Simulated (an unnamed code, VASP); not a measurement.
**Hf in VASP and in the unnamed code**

Contents of INCAR:

```
  ALGO = Fast
  EDIFF = 1E-6
  EDIFFG = -0.05
  ENCUT = 600
  GGA = CA
  IBRION = 2
  ISIF = 3
  ISMEAR = 0
  LASPH = True
  LCHARG = False
  LREAL = False
  LWAVE = False
  NELM = 100
  NSW = 80
  PREC = Accurate
  SIGMA = 0.1
```

File KPOINTS:

```
k-points
0
Gamma
  6 6 4
```

Contents of POSCAR:

```
Hf
1.0
    5.1760943002      0.0000000000      0.0000000000
   -2.5880471501      4.4826291563      0.0000000000
    0.0000000000      0.0000000000      8.5621487495
Hf
4
Direct
    0.3333333333      0.6666666667      0.0630332931
    0.6666666667      0.3333333333      0.5630332931
    0.3333333333      0.6666666667      0.4369667069
    0.6666666667      0.3333333333      0.9369667069
```

Input for the unnamed code:

```yaml
crystal:
  lattice:
    - [5.1760943002, 0.0, 0.0]
    - [-2.5880471501, 4.4826291563, 0.0]
    - [0.0, 0.0, 8.5621487495]
  atoms:
    - { symbol: Hf, position: [0.3333333333, 0.6666666667, 0.0630332931] }
    - { symbol: Hf, position: [0.6666666667, 0.3333333333, 0.5630332931] }
    - { symbol: Hf, position: [0.3333333333, 0.6666666667, 0.4369667069] }
    - { symbol: Hf, position: [0.6666666667, 0.3333333333, 0.9369667069] }
basis:
  ecutwfc: 420
kpoints:
  mp_grid: { grid: [6, 6, 4] }
hamiltonian:
  xc: lda
scf:
  occupations: { method: gaussian, width: 0.1 }
output:
  forces: true
  stress: true
  eigenvalues: true
relax:
  adjacent_minimum: "off"
  f_tol: 0.05
  max_steps: 60
  cell: { stress_tol: 0.5 }
```

Alike in both runs: task relaxation of cell and atoms; functional LDA; k mesh 6 × 6 × 4; occupations gaussian, width 0.1 eV; no spin polarisation.

|  | VASP | unnamed code |
| --- | --- | --- |
| version | VASP 6.6.1 | unnamed code |
| potentials or method | VASP PAW LDA potentials, release 64 (Hf_pv), cutoff 600 eV | scalar-relativistic, plane waves, PAW |
| valence electrons in the cell | 40 | 104 |

|  | VASP | unnamed code | unnamed code less VASP |
| --- | --- | --- | --- |
| gap on the k mesh at the Fermi level, each at its own relaxed structure (eV) | none | none | - |
| relaxed volume (Å³/atom) | 28.14 | 28.20 | +0.059 |
| relaxed length of the cell vector where the two differ most in proportion (Å) | 5.424 | 5.437 | +0.0129 |

LDA's correlation is that of Perdew and Zunger in VASP and of Perdew and Wang (1992) in the unnamed code. A gap of «none» marks a metal or a gap that the smearing closes. VASP's potentials hold 40 valence electrons a cell and the unnamed code's 104, so a difference there can come from the potentials and not from the codes.

Neither program's run includes spin-orbit coupling. Noted on VASP's run: the volume moved by over 15 %.

Cost of the runs:

|  | VASP | unnamed code |
| --- | --- | --- |
| wall time | not given | 149 s |
| run on | 1 core | 1 thread |
| processor | Intel Xeon 6975P-C (Granite Rapids) | virtual AMD Turin (Zen 5) |
| launch command | `mpirun -np 1 vasp_std > vasp.out` | `dft run input.yaml --threads 1 --pin off --max-ram 2560MiB --backend cpu --events-out ev --progress --plain --runs-dir out` |

Each run was timed once on a shared host, so it is rough. The unnamed code's time covers its whole relaxation, of 11 steps. The unnamed code was a development build.
